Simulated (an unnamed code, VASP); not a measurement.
One calculation of MgO, two programs

The input POSCAR:

```
MgO
1.0
    2.6136427367     -0.0097063918     -0.0097063918
   -0.0097063918      2.6136427367     -0.0097063918
   -0.0097063918     -0.0097063918      2.6136427367
Mg O
1 1
Direct
    0.0000000000      0.0000000000      0.0000000000
    0.5000000000      0.5000000000      0.5000000000
```

INCAR.step1

```
ALGO = Normal ; EDIFF = 1E-5
ENCUT = 920 ; GGA = PE
GGA_COMPAT = F ; ISMEAR = 0
LASPH = T ; LCHARG = F
LREAL = F ; LWAVE = T
NBANDS = 15 ; NELM = 120
PREC = Accurate ; SIGMA = 0.01
```

INCAR.step2

```
ALGO = Normal ; EDIFF = 1E-6
ENCUT = 920 ; GGA_COMPAT = F
ISIF = 2 ; ISMEAR = 0
ISTART = 1 ; LASPH = T
LCHARG = T ; LELF = T
LMIXTAU = T ; LREAL = F
LVHAR = T ; LWAVE = F
METAGGA = R2SCAN ; NBANDS = 15
NELM = 120 ; PREC = Accurate
SIGMA = 0.01
```

KPOINTS

```
k-points
0
Gamma
  10 10 10
```

Input for the unnamed code:

```yaml
crystal:
  lattice:
    - [2.6136427367, -0.0097063918, -0.0097063918]
    - [-0.0097063918, 2.6136427367, -0.0097063918]
    - [-0.0097063918, -0.0097063918, 2.6136427367]
  atoms:
    - { symbol: Mg, position: [0.0, 0.0, 0.0] }
    - { symbol: O, position: [0.5, 0.5, 0.5] }
kpoints:
  mp_grid: { grid: [10, 10, 10] }
  band_path:
    path: [[0.0, 0.0, 0.0], [0.0, 0.5, 0.0], [0.5, 0.5, 0.0], [0.5, 0.5, 0.5]]
    npoints: 1
hamiltonian:
  xc: r2scan
scf:
  occupations: { method: fixed }
  n_extra_bands: 4
output:
  forces: true
  stress: true
  eigenvalues: true
```

Change from the starting cell: shear_111 strain -1.1%.

Alike in both runs: task single point; functional r2SCAN; k mesh 10 × 10 × 10; no spin polarisation.

|  | VASP | unnamed code |
| --- | --- | --- |
| version | VASP 6.6.1 | unnamed code |
| potentials or method | VASP PAW PBE potentials, release 64 (Mg_sv, O) | plane waves, PAW |
| plane-wave cutoff (eV) | 920 | 500 |
| occupations | gaussian, width 0.01 eV | fixed |
| valence electrons in the cell | 16 | 16 |

|  | VASP | unnamed code | unnamed code less VASP |
| --- | --- | --- | --- |
| gap on the k mesh at the Fermi level (eV) | 3.63 | 3.60 | -0.024 |
| pressure (GPa) | 2.5 | 1.8 | -0.68 |
| traceless stress, the component that is largest in VASP (GPa) | -0.43 | -0.43 | -0.007 |

VASP's potentials were made for PBE, not for r2SCAN.
